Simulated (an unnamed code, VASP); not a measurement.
**Ge, level by level in two programs**

```
CELL_PARAMETERS angstrom
3.99759 0.00000 0.00000
-1.99879 3.46201 0.00000
0.00000 0.00000 6.59938
ATOMIC_POSITIONS crystal
Ge 0.33333 0.66667 0.93710
Ge 0.66667 0.33333 0.43710
Ge 0.33333 0.66667 0.56290
Ge 0.66667 0.33333 0.06290
```

Single points on this cell with VASP 6.6.1 and the unnamed code. Each row is one pair of runs. Alike in all rows: spin: off; smearing: fermi-dirac, width 0.05 eV; VASP's potentials, cutoff: VASP PAW PBE potentials, release 64 (Ge_d), 520 eV; the unnamed code's potentials, cutoff: unnamed-code PAW, 420 eV.

```tsv
level	k mesh	gap on the k mesh at the Fermi level (eV), VASP	gap on the k mesh at the Fermi level (eV), the unnamed code	least direct gap on the mesh (eV), VASP	least direct gap on the mesh (eV), the unnamed code	pressure (GPa), VASP	pressure (GPa), the unnamed code
HF	4 × 4 × 2	?	5.77	?	5.77	?	3.1
PBEsol-based global hybrid	4 × 4 × 2	1.09	1.02	1.09	1.02	-2.1	-1.9
PBE0	6 × 6 × 4	1.02	0.99	1.02	0.99	0.1	0.1
```

Task: Fill in what VASP gave in row 1.

Result: gap on the k mesh at the Fermi level (eV): 5.91; least direct gap on the mesh (eV): 5.91; pressure (GPa): 2.7.

The k mesh is coarse in some rows, so the values compare programs but aren't converged.

The hosts were shared, and the unnamed code was a development build.
